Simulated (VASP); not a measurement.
Input of a VASP 6.6.1 run:

INCAR

```
SYSTEM = SiGe
ALGO = Normal
DIPOL = 0.5 0.5 0.373
EDIFF = 1E-6
ENCUT = 520
GGA = PS
IDIPOL = 3
ISIF = 2
ISMEAR = 0
LASPH = .True.
LCHARG = .False.
LDIPOL = .True.
LREAL = .False.
LWAVE = .False.
NBANDS = 16
NELM = 80
PREC = Accurate
SIGMA = 0.1
```

File KPOINTS:

```
k-points
0
Gamma
  12 12 1
  0 0 0
```

File POSCAR:

```
SiGe
1.0
    3.9052940082     -0.0000003073      0.0000000000
   -1.9526467380      3.3820839740      0.0000000000
    0.0000000000      0.0000000000     24.7554158800
Si Ge
1 1
Direct
    0.3333333333      0.6666666667      0.3618523260
    0.6666666667      0.3333333333      0.3845584000
```

Potentials or basis: VASP PAW PBE potentials, release 64 (Si, Ge_d).

Launch:

```bash
$ cat potpaw_PBE.64/Si/POTCAR potpaw_PBE.64/Ge_d/POTCAR > POTCAR
$ mpirun -np 1 vasp_std > vasp.out
```

(1) Estimate the band gap on the k mesh.

(2) What does it give for the largest force?

## Answers

(1) 0.02 eV, direct.

(2) 0.007 eV/Å.

Caveat: the PAW data sets were made with another functional, which shifts forces and pressure a little.

The PBEsol single point behind this (2 atoms in its input) needed 2.7 min of wall time on one MPI rank of AMD EPYC 9R45 (Zen 5). The host was shared, so the time is rough.
